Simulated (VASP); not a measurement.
# Si4O in VASP: single point with PBE+D3(BJ)

Aim: the single point of Si4O with PBE+D3(BJ).

Everything below comes from runs of VASP 6.6.1. Logs are shortened: lines on timing, memory, paths and dates and some standing lists are left out, and cuts for length are marked.

**1. The cell of the first run**

The cell holds a slab with vacuum, 5 atoms: a = 3.833 Å, b = 3.833 Å, c = 21.203 Å, α = 90.00°, β = 90.00°, γ = 90.00°.

**2. Single point, PBE+D3(BJ), collinear spin, ferromagnetic start**

INCAR

```
SYSTEM = Si4O
PREC = Accurate
ENCUT = 520
EDIFF = 1E-6
ISMEAR = 0
SIGMA = 0.05
LREAL = .False.
LASPH = .True.
NELM = 150
ALGO = Normal
ISIF = 2
LWAVE = .False.
LCHARG = .False.
ISPIN = 2
MAGMOM = 0 0 0 0 2
LORBIT = 11
LDIPOL = .True.
IDIPOL = 3
DIPOL = 0.5 0.5 0.329
GGA = PE
IVDW = 12
NBANDS = 23
```

KPOINTS

```
Automatic mesh
0
Gamma
  7 7 1
  0 0 0
```

POSCAR

```
Si4O
1.0
    3.8333442603      0.0000000000      0.0000000000
    0.0000000000      3.8333442603      0.0000000000
    0.0000000000      0.0000000000     21.2034818054
Si O
4 1
Direct
    0.0000000000      0.5000000000      0.1886482624
    0.0000000000      0.0000000000      0.2525666261
    0.5000000000      0.0000000000      0.3191936744
    0.5000000000      0.5000000000      0.3821769405
    0.8750000000      0.8750000000      0.5000821046
```

Potentials or basis: VASP PAW PBE potentials, release 64 (Si, O).

On the command line:

```console
> cat potpaw_PBE.64/Si/POTCAR potpaw_PBE.64/O/POTCAR > POTCAR
> mpirun -np 1 vasp_std > vasp.out
```

OUTCAR:

```text
SYSTEM = Si4O
   PREC = Accurate
   ENCUT = 520
   EDIFF = 1E-6
   ISMEAR = 0
   LREAL = .False.
   LASPH = .True.
   NELM = 150
   ISIF = 2
   ISPIN = 2
   LORBIT = 11
   GGA = PE
   IVDW = 12
 IVDW          = 12

 ion  position               nearest neighbor table
   1  0.000  0.500  0.189-   2 2.35   2 2.35
   2  0.000  0.000  0.253-   1 2.35   1 2.35   3 2.38   3 2.38
   3  0.500  0.000  0.319-   4 2.34   4 2.34   2 2.38   2 2.38
   4  0.500  0.500  0.382-   3 2.34   3 2.34
   5  0.875  0.875  0.500-

  LATTYP: Found a simple tetragonal cell.
 ALAT       =     3.8333442603
 C/A-ratio  =     5.5313273125

  Lattice vectors:

 A1 = (   3.8333442603,   0.0000000000,   0.0000000000)
 A2 = (   0.0000000000,   3.8333442603,   0.0000000000)
 A3 = (   0.0000000000,   0.0000000000,  21.2034818054)

Analysis of symmetry for initial positions (statically):
=====================================================================
 Subroutine PRICEL returns:
 Original cell was already a primitive cell.

 Routine SETGRP: Setting up the symmetry group for a
 simple tetragonal supercell.

 Subroutine GETGRP returns: Found  1 space group operations
 (whereof  1 operations were pure point group operations)
 out of a pool of 16 trial point group operations.

The static configuration has the point symmetry C_1 .

Analysis of symmetry for dynamics (positions and initial velocities):
=====================================================================
 Subroutine PRICEL returns:
 Original cell was already a primitive cell.

 Routine SETGRP: Setting up the symmetry group for a
 simple tetragonal supercell.

 Subroutine GETGRP returns: Found  1 space group operations
 (whereof  1 operations were pure point group operations)
 out of a pool of 16 trial point group operations.

The dynamic configuration has the point symmetry C_1 .

Analysis of structural, dynamic, and magnetic symmetry:
=====================================================================
 Subroutine PRICEL returns:
 Original cell was already a primitive cell.

 Routine SETGRP: Setting up the symmetry group for a
 simple tetragonal supercell.

 Subroutine GETGRP returns: Found  1 space group operations
 (whereof  1 operations were pure point group operations)
 out of a pool of 16 trial point group operations.

The overall configuration has the point symmetry C_1 .

 Subroutine INISYM returns: Found  1 space group operations
 (whereof  1 operations are pure point group operations),
 and found     1 'primitive' translations

----------------------------------------------------------------------------------------

                                     Primitive cell

  volume of cell :     311.5752

  direct lattice vectors                    reciprocal lattice vectors
     3.833344260  0.000000000  0.000000000     0.260868822  0.000000000  0.000000000
     0.000000000  3.833344260  0.000000000     0.000000000  0.260868822  0.000000000
     0.000000000  0.000000000 21.203481805     0.000000000  0.000000000  0.047162066

  length of vectors
     3.833344260  3.833344260 21.203481805     0.260868822  0.260868822  0.047162066

  position of ions in fractional coordinates (direct lattice)
     0.000000000  0.500000000  0.188648262
     0.000000000  0.000000000  0.252566626
     0.500000000  0.000000000  0.319193674
     0.500000000  0.500000000  0.382176941
     0.875000000  0.875000000  0.500082105

  ion indices of the primitive-cell ions
   primitive index   ion index
                 1           1
                 2           2
                 3           3
                 4           4
                 5           5

----------------------------------------------------------------------------------------

 KPOINTS: Automatic mesh

Automatic generation of k-mesh.
 Grid dimensions read from file:
 generate k-points for:    7    7    1

 Generating k-lattice:

  Cartesian coordinates                     Fractional coordinates (reciprocal lattice)
     0.037266975  0.000000000  0.000000000     0.142857143  0.000000000  0.000000000
     0.000000000  0.037266975  0.000000000     0.000000000  0.142857143  0.000000000
[... 41 lines left out ...]
   total plane-waves  NPLWV = 144000
   dimension x,y,z NGX =    30 NGY =   30 NGZ =  160
   dimension x,y,z NGXF=    60 NGYF=   60 NGZF=  320
   ions per type =               4   1
   NGX,Y,Z   is equivalent  to a cutoff of  13.01, 13.01, 12.54 a.u.
   NGXF,Y,Z  is equivalent  to a cutoff of  26.02, 26.02, 25.09 a.u.
 SYSTEM =  Si4O
   PREC   = accura    normal or accurate (medium, high low for compatibility)
   ISTART =      0    job   : 0-new  1-cont  2-samecut
   ICHARG =      2    charge: 1-file 2-atom 10-const
   ISPIN  =      2    spin polarized calculation?
   LNONCOLLINEAR =      F non collinear calculations
   LSORBIT =      F    spin-orbit coupling
   LASPH  =      T    aspherical Exc in radial PAW
   ENCUT  =  520.0 eV  38.22 Ry    6.18 a.u.   7.13  7.13 39.42*2*pi/ulx,y,z
   NELM   =    150;   NELMIN=  2; NELMDL= -5     # of ELM steps
   EDIFF  = 0.1E-05   stopping-criterion for ELM
   LREAL  =      F    real-space projection
   EDIFFG = 0.1E-04   stopping-criterion for IOM
   NSW    =      0    number of steps for IOM
   IBRION =     -1    ionic relax: 0-MD 1-quasi-New 2-CG
   NFREE  =      0    steps in history (QN), initial steepest desc. (CG)
   ISIF   =      2    stress and relaxation
   ISYM   =      2    0-nonsym 1-usesym 2-fastsym
   POTIM  = 0.5000    time-step for ionic-motion
   TEBEG  =    0.0;   TEEND  =   0.0 temperature during run
   PSTRESS=    0.0 pullay stress
   NELECT =      22.0000    total number of electrons
   NUPDOWN=      -1.0000    fix difference up-down
   EMIN   =  10.00;   EMAX   =-10.00  energy-range for DOS
   EFERMI =   0.00;   METHOD = LEGACY
   ISMEAR =     0;   SIGMA  =   0.05  broadening in eV -4-tet -1-fermi 0-gaus
   EFERMI_NEDOS =   21; number of points for ismear=-14 and -15
   IALGO  =     38    algorithm
   IMIX   =      4    mixing-type and parameters
     AMIX     =   0.40;   BMIX     =  1.00
     AMIX_MAG =   1.60;   BMIX_MAG =  1.00
  volume/ion in A,a.u.               =      62.32       420.52
  Fermi-wavevector in a.u.,A,eV,Ry     =   0.676646  1.278675  6.229423  0.457850
  Thomas-Fermi vector in A             =   1.754020
   LORBIT       =     11    0 simple, 1 ext, 2 COOP (PROOUT), +10 PAW based schemes
   GGA     = PE    functional components
   LHFCALC =     F    Hartree Fock is set to
   AEXX    =    0.0000 exact exchange contribution
   IVDW    =    12    specifies the selected vdW correction
   LEPSILON=     F    determine dielectric tensor
   LRPA    =     F    only Hartree local field effects (RPA)
 spin polarized calculation
 Gauss-broadening in eV      SIGMA  =   0.05
  energy-cutoff  :      520.00
  volume of cell :      311.58
 maximum number of plane-waves:      8422
 NGX is ok and might be reduce to    30

 dipolmoment           0.000000      0.000000     -0.000017 electrons x Angstroem

 number of electron      21.9999995 magnetization       1.8516183

 dipolmoment           0.000000      0.000000      0.156481 electrons x Angstroem

 Free energy of the ion-electron system (eV)
  ---------------------------------------------------
  ext. energy  EPLUGINS =         0.00000000
  ---------------------------------------------------
  free energy    TOTEN  =       -20.34867706 eV

  energy without entropy =      -20.34425564  energy(sigma->0) =      -20.34646635

 E-fermi :  -3.0060     XC(G=0):  -3.7769

 val. band max:       -3.0102883248   @ k =   0.1429   0.4286   0.0000
 cond. band min:      -2.9916266944   @ k =  -0.4286   0.2857   0.0000
 fundamental gap:      0.0186616303
 Fermi energy:        -3.0060201142

 spin component 1

 k-point     1 :       0.0000    0.0000    0.0000
  band No.  band energies     occupation
      1     -20.5830      1.00000
      2     -13.8950      1.00000
      3     -11.7395      1.00000
      4      -8.4132      1.00000
      5      -6.3238      1.00000
      6      -5.9741      1.00000
[... 613 lines left out ...]
     22       5.7488      0.00000
     23       6.1318      0.00000

 [... further k-points ...]

 spin component 2

 k-point     1 :       0.0000    0.0000    0.0000
  band No.  band energies     occupation
      1     -17.4824      1.00000
      2     -13.8801      1.00000
      3     -11.7228      1.00000
      4      -8.3794      1.00000
      5      -4.9375      1.00000
      6      -4.6933      1.00000
[... 613 lines left out ...]
     22       5.7928      0.00000
     23       6.2239      0.00000

 [... further k-points ...]

------------------------ aborting loop because EDIFF is reached ----------------------------------------

 vacuum level on the upper side and lower side of the slab       (xc-potential included)         0.888        -1.109

 Edisp (eV)   -0.99191

 E8    (eV) :    -0.4231

  FORCE on cell =-STRESS in cart. coord.  units (eV):
  Direction    XX          YY          ZZ          XY          YZ          ZX
  --------------------------------------------------------------------------------------
  -------------------------------------------------------------------------------------
  Total      -4.07214    -1.48850    -2.00762    -0.15604    -0.62717    -0.29273
  in kB     -20.93969    -7.65412   -10.32356    -0.80238    -3.22502    -1.50526
  external pressure =      -12.97 kB  Pullay stress =        0.00 kB

 VOLUME and BASIS-vectors are now :
 -----------------------------------------------------------------------------
  energy-cutoff  :      520.00
  volume of cell :      311.58
      direct lattice vectors                 reciprocal lattice vectors
     3.833344260  0.000000000  0.000000000     0.260868822  0.000000000  0.000000000
     0.000000000  3.833344260  0.000000000     0.000000000  0.260868822  0.000000000
     0.000000000  0.000000000 21.203481805     0.000000000  0.000000000  0.047162066

 POSITION                                       TOTAL-FORCE (eV/Angst)
 -----------------------------------------------------------------------------------
      0.00000      1.91667      4.00000         0.025884      0.023664      0.019190
      0.00000      0.00000      5.35529        -0.024245      0.019080      0.105345
      1.91667      0.00000      6.76802        -0.013096     -0.066502     -0.005508
      1.91667      1.91667      8.10348         0.120340      0.250610      0.524348
      3.35418      3.35418     10.60348        -0.108883     -0.226852     -0.643374
 -----------------------------------------------------------------------------------
    total drift:                               -0.000122      0.000172     -0.000246

  FREE ENERGIE OF THE ION-ELECTRON SYSTEM (eV)
  ---------------------------------------------------
  free  energy   TOTEN  =       -21.3405915122 eV

  energy  without entropy=      -21.3361700928  energy(sigma->0) =      -21.33838080

 vacuum level on the upper side and lower side of the slab         4.032         1.990

 total charge

# of ion       s       p       d       tot
------------------------------------------
    1        0.864   0.721   0.000   1.585
    2        0.776   0.894   0.000   1.670
    3        0.776   0.897   0.000   1.673
    4        0.863   0.696   0.000   1.560
    5        1.619   2.963   0.000   4.581
--------------------------------------------------
tot          4.898   6.171   0.000  11.069

 magnetization (x)

# of ion       s       p       d       tot
------------------------------------------
    1       -0.001  -0.005   0.000  -0.006
    2        0.002  -0.006   0.000  -0.004
    3        0.004   0.006   0.000   0.010
    4        0.018   0.016   0.000   0.035
    5        0.015   1.387   0.000   1.402
--------------------------------------------------
tot          0.038   1.399   0.000   1.437
```

Run time: 29 min. Hardware: 1 thread of Oxide Virtual Turin-like, shared host; peak memory 0.62 GiB.

Results:

| Property | Result |
| --- | --- |
| Free energy | -21.3406 eV |
| Largest force | 0.691 eV/Å |
| Net moment | 1.85 μB per cell |
| Site moments | Si -0.01, -0.00, +0.01, +0.04; O +1.40 μB |
| Valence electrons inside the program's atomic spheres | Si 1.58, 1.67, 1.56 (each value once); O 4.58 |
| Dispersion energy per atom | -0.198 eV |

Forces on the atoms (eV/Å):
```
Si   0.026  0.024  0.019
Si  -0.024  0.019  0.105
Si  -0.013 -0.067 -0.006
Si   0.120  0.251  0.524
O   -0.109 -0.227 -0.643
```
